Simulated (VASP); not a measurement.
# BaZrO3 (Pm-3m) in VASP: notebook, part 2 of 2

VASP 6.6.1.

### 4 Single point, PBEsol

This run uses another cell than the first one, of 13.25 Å³/atom.

INCAR reads:

```
SYSTEM = BaZrO3
PREC = Accurate
ENCUT = 1340
EDIFF = 1E-6
ISMEAR = 0
SIGMA = 0.01
LREAL = .False.
LASPH = .True.
NELM = 120
ALGO = Normal
ISIF = 2
LWAVE = .False.
LCHARG = .True.
GGA = PS
LELF = .True.
LVHAR = .True.
NBANDS = 28
GGA_COMPAT = .False.
```

KPOINTS reads:

```
Automatic mesh
0
Gamma
  4 4 4
  0 0 0
```

POSCAR reads:

```
BaZrO3
1.0
    4.0466942773      0.0000000000      0.0000000000
    0.0000000000      4.0466942773      0.0000000000
    0.0000000000      0.0000000000      4.0466942773
Ba Zr O
1 1 3
Direct
    0.0000000000      0.0000000000      0.0000000000
    0.5000000000      0.5000000000      0.5000000000
    0.0000000000      0.5000000000      0.5000000000
    0.5000000000      0.0000000000      0.5000000000
    0.5000000000      0.5000000000      0.0000000000
```

Potentials or basis: VASP PAW PBE potentials, release 64 (Ba_sv, Zr_sv, O_h).

Command:

```console
cat potpaw_PBE.64/Ba_sv/POTCAR potpaw_PBE.64/Zr_sv/POTCAR potpaw_PBE.64/O_h/POTCAR > POTCAR
mpirun -np 1 vasp_std > vasp.out
```

OUTCAR:

```text
SYSTEM = BaZrO3
   PREC = Accurate
   ENCUT = 1340
   EDIFF = 1E-6
   ISMEAR = 0
   LREAL = .False.
   LASPH = .True.
   NELM = 120
   ISIF = 2
   GGA = PS

 ion  position               nearest neighbor table
   1  0.000  0.000  0.000-   3 2.86   4 2.86   5 2.86   3 2.86   4 2.86   3 2.86   5 2.86   3 2.86
                             4 2.86   5 2.86   4 2.86   5 2.86   2 3.50   2 3.50   2 3.50   2 3.50
   2  0.500  0.500  0.500-   3 2.02   4 2.02   5 2.02   5 2.02   4 2.02   3 2.02   1 3.50   1 3.50
                             1 3.50   1 3.50   1 3.50   1 3.50   1 3.50   1 3.50
[... 500 lines left out ...]
  -------------------------------------------------------------------------------------
  Total        8.8434539      8.8434539      8.8434539      0.0000000      0.0000000     -0.0000000
  in kB      213.8116240    213.8116240    213.8116240      0.0000000      0.0000000     -0.0000000
  external PRESSURE =     213.8116240 kB  Pullay stress =       0.0000000 kB

 VOLUME and BASIS-vectors are now :
 -----------------------------------------------------------------------------
  energy-cutoff  :     1340.00
  volume of cell :       66.27
      direct lattice vectors                 reciprocal lattice vectors
     4.046694277  0.000000000  0.000000000     0.247115283  0.000000000  0.000000000
     0.000000000  4.046694277  0.000000000     0.000000000  0.247115283  0.000000000
     0.000000000  0.000000000  4.046694277     0.000000000  0.000000000  0.247115283

 POSITION                                       TOTAL-FORCE (eV/Angst)
 -----------------------------------------------------------------------------------
      0.00000      0.00000      0.00000         0.000000      0.000000      0.000000
      2.02335      2.02335      2.02335         0.000000      0.000000      0.000000
      0.00000      2.02335      2.02335         0.000000      0.000000      0.000000
      2.02335      0.00000      2.02335         0.000000      0.000000      0.000000
      2.02335      2.02335      0.00000         0.000000      0.000000      0.000000
 -----------------------------------------------------------------------------------
    total drift:                                0.000000     -0.000000     -0.000000

  FREE ENERGIE OF THE ION-ELECTRON SYSTEM (eV)
  ---------------------------------------------------
  free  energy   TOTEN  =       -43.1812810630 eV

  energy  without entropy=      -43.1812810630  energy(sigma->0) =      -43.18128106
```

Wall time 49 s (1 thread of Intel Xeon Platinum 8559C (Emerald Rapids), shared host); peak memory 0.36 GiB.

What came out:

```yaml
Free_energy: -43.1813 eV
Pressure: 21.4 GPa
Band_gap_on_the_k_mesh: 3.30 eV (least direct gap 3.35 eV)
```

Levels at points of the mesh, in eV from the valence-band top:
| k point | band 17 | band 18 | band 19 | band 20 | band 21 | band 22 | band 23 | band 24 |
| --- | --- | --- | --- | --- | --- | --- | --- | --- |
| (0.00, 0.00, 0.00) | -1.17 | -0.05 | -0.05 | -0.05 | 3.30 | 3.30 | 3.30 | 4.65 |
| (0.50, 0.00, 0.00) | -1.90 | -1.90 | -0.23 | -0.23 | 3.87 | 6.39 | 6.39 | 6.76 |
| (0.50, 0.50, 0.00) | -0.91 | -0.91 | -0.46 | -0.09 | 6.34 | 6.34 | 6.98 | 7.10 |
| (0.50, 0.50, 0.50) | -2.57 | 0.00 | 0.00 | 0.00 | 6.32 | 6.32 | 6.32 | 7.94 |

Caveat: the cell stands under pressure; the PAW data sets were made with another functional, which shifts forces and pressure a little; spin-orbit coupling is left out, which moves the levels of the heavy elements.

### 5 Single point, PBEsol

This run uses another cell than the first one, of 13.99 Å³/atom.

INCAR reads:

```
SYSTEM = BaZrO3
  PREC = Accurate
  ENCUT = 1340
  EDIFF = 1E-6
  ISMEAR = 0
  SIGMA = 0.01
  LREAL = .FALSE.
  LASPH = .TRUE.
  NELM = 120
  ALGO = Normal
  ISIF = 2
  LWAVE = .FALSE.
  LCHARG = .TRUE.
  GGA = PS
  LELF = .TRUE.
  LVHAR = .TRUE.
  NBANDS = 28
  GGA_COMPAT = .FALSE.
```

KPOINTS reads:

```
regular mesh
0
G
  4 4 4
  0 0 0
```

Changes to POSCAR since step 4:

```diff
@@ -2,5 +2,5 @@
 1.0
-    4.0466942773      0.0000000000      0.0000000000
-    0.0000000000      4.0466942773      0.0000000000
-    0.0000000000      0.0000000000      4.0466942773
+    4.1202866125      0.0000000000      0.0000000000
+    0.0000000000      4.1202866125      0.0000000000
+    0.0000000000      0.0000000000      4.1202866125
 Ba Zr O
```

Command:

```console
cat potpaw_PBE.64/Ba_sv/POTCAR potpaw_PBE.64/Zr_sv/POTCAR potpaw_PBE.64/O_h/POTCAR > POTCAR
mpirun -np 1 vasp_std > vasp.out
```

It took 96 s on 1 thread of Intel Xeon Platinum 8375C at 2.90GHz (Ice Lake), shared host; peak memory 0.39 GiB.

Results (log left out):

* Free energy: -43.5306 eV
* Pressure: 9.1 GPa
* Band gap on the k mesh: 3.21 eV (least direct gap 3.35 eV)

Levels at points of the mesh, in eV from the valence-band top:
```csv
k point,band 16,band 17,band 18,band 19,band 20,band 21,band 22,band 23,band 24,band 25
"(0.00, 0.00, 0.00)",-1.08,-1.08,-0.15,-0.15,-0.15,3.21,3.21,3.21,4.60,4.60
"(0.50, 0.00, 0.00)",-1.86,-1.83,-1.83,-0.36,-0.36,3.71,6.02,6.02,6.55,6.86
"(0.50, 0.50, 0.00)",-2.62,-0.93,-0.93,-0.64,-0.08,5.98,5.98,6.70,6.76,8.06
"(0.50, 0.50, 0.50)",-2.58,-2.58,0.00,0.00,0.00,6.11,6.11,6.11,7.45,7.45
```

Caveat: the cell stands under pressure; the PAW data sets were made with another functional, which shifts forces and pressure a little; spin-orbit coupling is left out, which moves the levels of the heavy elements.

### 6 Summary

| cell | gap on the mesh (eV) | pressure (GPa) |
| --- | --- | --- |
| a = 4.156 Å, 5 atoms | 3.16 | 4.2 |
| a = 4.191 Å, 5 atoms | 3.11 | -0.2 |
| a = 4.047 Å, 5 atoms | 3.30 | 21.4 |
| a = 4.120 Å, 5 atoms | 3.21 | 9.1 |

Alike in all rows: task single point; level PBEsol; potentials or basis VASP PAW PBE potentials, release 64 (Ba_sv, Zr_sv, O_h); no spin polarisation; k mesh 4 × 4 × 4; cutoff (eV) 1340; smearing gaussian 0.01 eV.

Caveats: the PAW data sets were made with another functional, which shifts forces and pressure a little; spin-orbit coupling is left out, which moves the levels of the heavy elements; the cell stands under pressure (at least some runs).

Total energies depend on the potentials used, so only differences within one code and one set of settings carry meaning.
